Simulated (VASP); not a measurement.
Crystal: CaSi2S2.

```
Ca Si S
1.0
    -2.14954    2.14954    5.37056
     2.14954   -2.14954    5.37056
     2.14954    2.14954   -5.37056
Ca Si S
1 2 2
Direct
  0.00000 0.00000 0.00000
  0.62978 0.62978 0.00000
  0.37022 0.37022 0.00000
  0.75000 0.25000 0.50000
  0.25000 0.75000 0.50000
```

The cell was generated, and may not be a known phase.

```yaml
Program: VASP 6.6.1
Task: relaxation of cell and atoms
Functional: PBE
Potentials_or_basis: VASP PAW PBE potentials, release 64 (Ca_sv, Si, S)
Cutoff: 600 eV
k_mesh: 6 × 6 × 6
Occupations: gaussian, width 0.1 eV
Spin: no spin polarisation
```

At the start: pressure 1.1 GPa; volume 19.85 Å³/atom.

Task: Where does the relaxation end?

Result: Over 11 steps the energy falls by 269.2 meV/atom and the volume is 20.58 Å³/atom (+3.7 %); space group I4/mmm (No. 139, to 0.1 Å) before and after.

The path:
```csv
step,energy change (eV),largest force (eV/Å),pressure (GPa),volume (Å³)
1,0.0000,0.4582,1.12,99.26
2,-0.2343,0.3534,-0.25,101.16
3,-0.7625,0.3684,-2.03,105.61
4,-0.5300,0.5469,0.21,107.81
5,-0.8862,0.6480,-2.41,106.66
6,-1.1652,1.2570,-2.48,108.10
7,-1.2600,0.0933,0.17,103.37
8,-1.2977,0.4996,-0.86,104.87
9,-1.3452,0.0625,0.09,102.74
10,-1.3455,0.0878,0.00,102.90
11,-1.3462,0.0150,0.04,102.89
```

Final structure:
```cif
data_structure
_symmetry_space_group_name_H-M 'P 1'
_symmetry_Int_Tables_number 1
_cell_length_a 5.3752
_cell_length_b 5.3752
_cell_length_c 5.3752
_cell_angle_alpha 123.754
_cell_angle_beta 123.754
_cell_angle_gamma 83.613
_cell_volume 102.89
loop_
_atom_site_label
_atom_site_type_symbol
_atom_site_fract_x
_atom_site_fract_y
_atom_site_fract_z
_atom_site_occupancy
Ca1 Ca 0.00000 0.00000 0.00000 1
Si1 Si 0.65618 0.65618 0.00000 1
Si2 Si 0.34382 0.34382 0.00000 1
S1 S 0.75000 0.25000 0.50000 1
S2 S 0.25000 0.75000 0.50000 1
```

Time and hardware: the PBE cell relaxation behind this (5 atoms in its input) needed 17 min of wall time on one MPI rank of Intel Xeon Platinum 8488C (Sapphire Rapids). The command was `mpirun -np 1 vasp_std > vasp.out`. The host was shared, so the time is rough.
